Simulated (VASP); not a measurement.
Ni2O (antifluorite type): single point with PBE

Crystal: Ni2O (antifluorite type).

```
CELL_PARAMETERS angstrom
0.00000 2.52696 2.52696
2.52696 0.00000 2.52696
2.52696 2.52696 0.00000
ATOMIC_POSITIONS crystal
Ni 0.25000 0.25000 0.25000
Ni 0.75000 0.75000 0.75000
O 0.00000 0.00000 0.00000
```

```
Program                : VASP 6.6.1
Task                   : single point
Functional             : PBE
Potentials or basis    : VASP PAW PBE potentials, release 64 (Ni, O)
Cutoff                 : 520 eV
k mesh                 : 19 × 19 × 19
Occupations            : fermi-dirac, width 0.0612256 eV
Spin                   : no spin polarisation
Dipole correction      : no
Further INCAR settings : ALGO = Normal; EDIFF = 1e-07; NBANDS = 20
```

* Pressure: -2.9 GPa
* Band gap on the k mesh: zero (bands 13 and 14 overlap by 0.37 eV)

Levels at points of the mesh, in eV from the Fermi level:
```csv
k point,band 11,band 12,band 13,band 14,band 15,band 16
"(0.00, 0.00, 0.00)",0.00,0.00,0.00,0.12,0.12,8.11
```

It took 4.9 min on 1 thread of Intel Xeon 8259CL, with other jobs on the host, peak memory 0.26 GiB.

Caveat: the run has no spin polarisation. With open d or f shells a metallic result of PBE can be an artefact of self-interaction; +U or a hybrid may open a gap.
